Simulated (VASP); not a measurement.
# GaAs (F-43m) in VASP: further runs, part 2 of 2

VASP 6.6.1. The steps go on from the part before.

### Step 5. Elastic constants, PBEsol

This run uses another cell than the first one, of 21.51 Å³/atom, 1.106 times its volume.

INCAR

```
SYSTEM = GaAs
  PREC = Accurate
  ENCUT = 600
  EDIFF = 1E-8
  ISMEAR = 0
  SIGMA = 0.01
  LREAL = .False.
  LASPH = .True.
  NELM = 100
  ALGO = Normal
  ISIF = 3
  LWAVE = .False.
  LCHARG = .False.
  GGA = PS
  IBRION = 6
  NFREE = 2
  POTIM = 0.015
  NSW = 1
```

KPOINTS

```
Automatic mesh
0
Gamma
  8 8 8
  0 0 0
```

POSCAR

```
GaAs
1.0
    0.0000000000      2.7812032184      2.7812032184
    2.7812032184      0.0000000000      2.7812032184
    2.7812032184      2.7812032184      0.0000000000
Ga As
1 1
Direct
    0.0000000000      0.0000000000      0.0000000000
    0.7500000000      0.7500000000      0.7500000000
```

Potentials or basis: VASP PAW PBE potentials, release 64 (Ga_d, As).

Run with:

```sh
> cat potpaw_PBE.64/Ga_d/POTCAR potpaw_PBE.64/As/POTCAR > POTCAR
> mpirun -np 1 vasp_std > vasp.out
```

OUTCAR:

```text
SYSTEM = GaAs
   PREC = Accurate
   ENCUT = 600
   EDIFF = 1E-8
   ISMEAR = 0
   LREAL = .False.
   LASPH = .True.
   NELM = 100
   ISIF = 3
   GGA = PS
   IBRION = 6
   NFREE = 2
   POTIM = 0.015
   NSW = 1

 ion  position               nearest neighbor table
   1  0.000  0.000  0.000-   2 2.41   2 2.41   2 2.41   2 2.41
   2  0.750  0.750  0.750-   1 2.41   1 2.41   1 2.41   1 2.41

  LATTYP: Found a face centered cubic cell.
 ALAT       =     5.5624064368

  Lattice vectors:

 A1 = (   0.0000000000,   2.7812032184,   2.7812032184)
 A2 = (   2.7812032184,   0.0000000000,   2.7812032184)
 A3 = (   2.7812032184,   2.7812032184,   0.0000000000)

Analysis of symmetry for initial positions (statically):
=====================================================================
 Subroutine PRICEL returns:
 Original cell was already a primitive cell.

 Routine SETGRP: Setting up the symmetry group for a
 face centered cubic supercell.

 Subroutine GETGRP returns: Found 24 space group operations
 (whereof 24 operations were pure point group operations)
 out of a pool of 48 trial point group operations.

The static configuration has the point symmetry T_d .

Analysis of symmetry for dynamics (positions and initial velocities):
=====================================================================
 Subroutine PRICEL returns:
[... 757 lines left out ...]
      6      -8.8401      2.00000
      7       4.2285      2.00000
      8       4.2772      2.00000
      9       4.3237      2.00000
     10       5.1037      0.00000
     11       7.9437      0.00000
     12       7.9743      0.00000
     13       8.0072      0.00000
[... 397 lines left out ...]
  FREE ENERGIE OF THE ION-ELECTRON SYSTEM (eV)
  ---------------------------------------------------
  free  energy   TOTEN  =        -9.0563876125 eV

  energy  without entropy=       -9.0563876125  energy(sigma->0) =       -9.05638761

 INTERNAL STRAIN TENSORS FROM STRAINED CELLS
 ============================================

 INTERNAL STRAIN TENSOR FOR ION    1 for displacements in x,y,z  (eV/Angst):
          X           Y           Z          XY          YZ          ZX
  --------------------------------------------------------------------------------
  x    -0.00000    -0.00000    -0.00000     0.00000    -9.27119    -0.00000
  y     0.00000    -0.00000    -0.00000     0.00000     0.00000    -9.27161
  z     0.00000    -0.00000    -0.00000    -9.27091     0.00000     0.00000

 INTERNAL STRAIN TENSORS FROM DISPLACED ATOMS
 ============================================

 INTERNAL STRAIN TENSOR FOR ION    1 for displacements in x,y,z  (eV/Angst):
          X           Y           Z          XY          YZ          ZX
  --------------------------------------------------------------------------------
  x    -0.00000     0.00000     0.00000     0.00000    -9.29241     0.00000
  y     0.00000     0.00000     0.00000     0.00000     0.00000    -9.29241
  z     0.00000     0.00000     0.00000    -9.29241     0.00000     0.00000

 INTERNAL STRAIN TENSOR FOR ION    2 for displacements in x,y,z  (eV/Angst):
          X           Y           Z          XY          YZ          ZX
  --------------------------------------------------------------------------------
  x     0.00000     0.00000     0.00000     0.00000     9.28275     0.00000
  y     0.00000     0.00000     0.00000     0.00000     0.00000     9.28275
  z     0.00000     0.00000     0.00000     9.28275     0.00000     0.00000

 Eigenvectors and eigenvalues of the dynamical matrix
 ----------------------------------------------------

   1 f  =    8.406109 THz    52.817142 2PiTHz  280.397623 cm-1    34.764859 meV
             X         Y         Z           dx          dy          dz
      0.000000  0.000000  0.000000     0.000000    0.719666    0.000000
      4.171805  4.171805  4.171805     0.000000   -0.694320    0.000000
[... 21 lines left out ...]
   6 f/i=    0.000438 THz     0.002753 2PiTHz    0.014617 cm-1     0.001812 meV
             X         Y         Z           dx          dy          dz
      0.000000  0.000000  0.000000     0.000000    0.000000   -0.694320
      4.171805  4.171805  4.171805     0.000000    0.000000   -0.719666

--------------------------------------------------------------------------------------------------------

 ELASTIC MODULI CONTR FROM IONIC RELAXATION (kBar)
 Direction    XX          YY          ZZ          XY          YZ          ZX
 --------------------------------------------------------------------------------
 XX          -0.0000      0.0000      0.0000     -0.0000     -0.0000     -0.0000
 YY           0.0000     -0.0000      0.0000      0.0000      0.0000      0.0000
 ZZ           0.0000      0.0000      0.0000      0.0000      0.0000      0.0000
 XY          -0.0000      0.0000      0.0000   -307.6206     -0.0000     -0.0000
 YZ          -0.0000      0.0000      0.0000     -0.0000   -307.6206     -0.0000
 ZX          -0.0000      0.0000      0.0000     -0.0000     -0.0000   -307.6206
 --------------------------------------------------------------------------------

 TOTAL ELASTIC MODULI (kBar)
 Direction    XX          YY          ZZ          XY          YZ          ZX
 --------------------------------------------------------------------------------
 XX        1246.1956    638.3887    638.3887     -0.0000     -0.0000      0.0000
 YY         638.3887   1246.1956    638.3887      0.0000      0.0000      0.0000
 ZZ         638.3887    638.3887   1246.1956     -0.0000      0.0000     -0.0000
 XY          -0.0000      0.0000     -0.0000    587.4381     -0.0000     -0.0000
 YZ          -0.0000      0.0000      0.0000     -0.0000    587.4381     -0.0000
 ZX           0.0000      0.0000     -0.0000     -0.0000     -0.0000    587.4381
 --------------------------------------------------------------------------------
```

It took 7.4 min on 1 thread of Intel Xeon Platinum 8488C (Sapphire Rapids), shared host; peak memory 0.34 GiB.

What came out:

```
Elastic constants C11, C12, C44                         : 129, 68, 59 GPa
Voigt bulk modulus                                      : 88 GPa
Highest phonon frequency at Γ, LO-TO splitting left out : 280 cm⁻¹
```

Phonon frequencies in cm⁻¹ (negative: imaginary):
| q point | frequencies |
| --- | --- |
| (0.000, 0.000, 0.000) | 0 0 0 280 280 280 |

Elastic tensor in Voigt notation (GPa, in the Cartesian axes of the cell as first typed):
```
129  68  68   0   0   0
 68 129  68   0   0   0
 68  68 129   0   0   0
  0   0   0  59   0   0
  0   0   0   0  59   0
  0   0   0   0   0  59
```

Clamped-ion elastic tensor (GPa):
```
129  68  68   0   0   0
 68 129  68   0   0   0
 68  68 129   0   0   0
  0   0   0  90   0   0
  0   0   0   0  90   0
  0   0   0   0   0  90
```

On the elastic constants: the cell is under a pressure of 4.2 GPa, the mean of the first three numbers on the first "in kB" line of OUTCAR. With IBRION = 6, VASP's tables follow a convention in which the nine constants of the upper-left block (C11, C12, …, C33) lack the cell's pressure, while stability, moduli and sound speeds follow from the slopes of stress against strain, which include it. So 4.2 GPa was added to those nine, and the others, such as C44, are unchanged. That makes C11 129 GPa in place of 125, and the Voigt bulk modulus 88 GPa in place of 84. The table in the OUTCAR excerpt is as VASP printed it.

Caveat: the cell is under stress, which shifts elastic constants; the PAW data sets were made with another functional, which shifts forces and pressure a little.
